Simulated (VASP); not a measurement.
Here is a VASP 6.6.1 calculation.

Contents of INCAR:

```
SYSTEM = SiO2
PREC = Accurate
ENCUT = 600
EDIFF = 1E-7
ISMEAR = 0
SIGMA = 0.02
LREAL = .FALSE.
LASPH = .TRUE.
NELM = 120
ALGO = Normal
ISIF = 3
LWAVE = .FALSE.
LCHARG = .FALSE.
GGA = PE
IBRION = 2
NSW = 80
EDIFFG = -0.015
GGA_COMPAT = .FALSE.
NELMIN = 4
```

Contents of KPOINTS:

```
Automatic mesh
0
G
  4 4 4
  0 0 0
```

The input POSCAR:

```
SiO2
1.0
    5.0262972673      0.0000000000      0.0000000000
    0.0000000000      5.0262972673      0.0000000000
    0.0000000000      0.0000000000      7.3717414822
Si O
4 8
Direct
    0.0000000000      0.0000000000      0.0000000000
    0.5000000000      0.5000000000      0.5000000000
    0.0000000000      0.5000000000      0.2500000000
    0.5000000000      0.0000000000      0.7500000000
    0.0924786043      0.2500000000      0.1250000000
    0.5924786043      0.7500000000      0.6250000000
    0.2500000000      0.5924786043      0.3750000000
    0.7500000000      0.0924786043      0.8750000000
    0.7500000000      0.4075213957      0.3750000000
    0.2500000000      0.9075213957      0.8750000000
    0.9075213957      0.7500000000      0.1250000000
    0.4075213957      0.2500000000      0.6250000000
```

Potentials or basis: VASP PAW PBE potentials, release 64 (Si, O).

Run with:

```console
$ cat potpaw_PBE.64/Si/POTCAR potpaw_PBE.64/O/POTCAR > POTCAR
$ mpirun -np 1 vasp_std > vasp.out
```

Problem. What does it give for the band gap on the k mesh?

Solution. 5.74 eV.

Forces in eV/Å, atoms in the order of the input:
```
Si   0.000  0.000  0.000
Si   0.000  0.000  0.000
Si   0.000  0.000  0.000
Si   0.000  0.000  0.000
O   -0.011  0.000  0.000
O   -0.011  0.000  0.000
O    0.000 -0.011  0.000
O    0.000 -0.011  0.000
O    0.000  0.011  0.000
O    0.000  0.011  0.000
O    0.011  0.000  0.000
O    0.011  0.000  0.000
```

Caveat: the relaxation stopped at its first step, so nothing moved. A k mesh can miss the band edges.

Timing: the PBE cell relaxation behind this (12 atoms in its input) took 4.4 min (wall time) on one MPI rank of virtual AMD Turin. The host was shared with other jobs.
